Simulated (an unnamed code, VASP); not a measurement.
Ta in VASP and in the unnamed code

```xyz
1
Lattice="0.0000 2.0859 2.0859 2.0859 0.0000 2.0859 2.0859 2.0859 0.0000" Properties=species:S:1:pos:R:3 pbc="T T T"
Ta    0.0000    0.0000    0.0000
```

Alike in both runs: task relaxation of cell and atoms; functional r2SCAN; k mesh 18 × 18 × 18; occupations gaussian, width 0.1 eV; no spin polarisation.

|  | VASP | unnamed code |
| --- | --- | --- |
| version | VASP 6.6.1 | unnamed code |
| potentials or method | VASP PAW PBE potentials, release 64 (Ta_pv) | scalar-relativistic, plane waves, PAW |
| plane-wave cutoff (eV) | 600 | 500 |
| valence electrons in the cell | 11 | 13 |

```tsv
	VASP	unnamed code	unnamed code less VASP
gap on the k mesh at the Fermi level, each at its own relaxed structure (eV)	none	none	-
relaxed volume (Å³/atom)	18.67	18.63	-0.041
relaxed length of the cell vector where the two differ most in proportion (Å)	2.978	2.975	-0.0022
```

VASP's potentials were made for PBE, not for r2SCAN. A gap of «none» marks a metal or a gap that the smearing closes. VASP's potentials hold 11 valence electrons a cell and the unnamed code's 13, so a difference there can come from the potentials and not from the codes.

Spin-orbit coupling is off throughout.
